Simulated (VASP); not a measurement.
Input of a VASP 6.6.1 run:

The input INCAR:

```
SYSTEM = Cs
PREC = Accurate
ENCUT = 520
EDIFF = 1E-7
ISMEAR = -1
SIGMA = 0.05
LREAL = .False.
LASPH = .True.
NELM = 80
ALGO = Normal
ISIF = 2
LWAVE = .False.
LCHARG = .False.
NBANDS = 10
```

File KPOINTS:

```
regular mesh
0
Gamma
  12 12 12
  0 0 0
```

Contents of POSCAR:

```
Cs
1.0
    0.0000000000      3.8784308267      3.8784308267
    3.8784308267      0.0000000000      3.8784308267
    3.8784308267      3.8784308267      0.0000000000
Cs
1
Direct
    0.0000000000      0.0000000000      0.0000000000
```

Potentials or basis: VASP PAW LDA potentials, release 64 (Cs_sv).

Launch:

```sh
$ cat potpaw_LDA.64/Cs_sv/POTCAR > POTCAR
$ mpirun -np 1 vasp_std > vasp.out
```

Problem. Predict the pressure.

Solution. -0.3 GPa.

Problem. What does it give for the band gap on the k mesh?

Solution. Zero (an odd number of electrons rules out a gap without spin polarisation).

Caveat: spin-orbit coupling is left out, which moves the levels of the heavy elements.

Timing: the LDA single point behind this took 35 s of wall time on one MPI rank of Intel Xeon 6975P-C (Granite Rapids). The host was shared, so the time is rough.
